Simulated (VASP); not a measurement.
# Nb: single point with PBEsol

Nb:

```xyz
1
Lattice="0.0000 2.0516 2.1785 2.0516 0.0000 2.1785 2.0516 2.0516 0.0000" Properties=species:S:1:pos:R:3 pbc="T T T"
Nb    0.0000    0.0000    0.0000
```

This cell differs from its parent crystal: strain -0.030 along x and y, +0.030 along z.

- Program: VASP 6.6.1
- Task: single point
- Functional: PBEsol
- Potentials or basis: VASP PAW PBE potentials, release 64 (Nb_sv)
- Cutoff: 500 eV
- k mesh: 20 × 20 × 20
- Occupations: gaussian, width 0.15 eV
- Spin: no spin polarisation

- Pressure: -2.9 GPa
- Band gap on the k mesh: zero (an odd number of electrons rules out a gap without spin polarisation)

Stress tensor (GPa, compression positive):
```
-7.21  0.00  0.00
 0.00 -7.21  0.00
 0.00  0.00  5.77
```

Levels at points of the mesh, in eV from the Fermi level:
| k point | band 4 | band 5 | band 6 | band 7 | band 8 | band 9 |
| --- | --- | --- | --- | --- | --- | --- |
| (0.00, 0.00, 0.00) | -29.99 | -6.28 | -0.35 | 0.38 | 0.38 | 2.25 |
| (0.50, 0.00, 0.00) | -30.11 | -3.92 | -0.45 | 0.31 | 1.49 | 4.65 |
| (0.50, 0.50, 0.00) | -30.37 | -4.15 | -3.33 | 3.04 | 4.88 | 5.40 |
| (0.50, 0.00, 0.50) | -30.43 | -4.18 | -3.43 | 4.10 | 4.73 | 5.04 |

Wall time 57 s on 1 thread of Intel Xeon 8481C, on a shared host, peak memory 0.25 GiB.

Caveat: the cell differs from its parent crystal (strain -0.030 along x and y, +0.030 along z); the stress differs along the axes, from -7 to 6 GPa; the PAW data sets were made with another functional, which shifts forces and pressure a little.
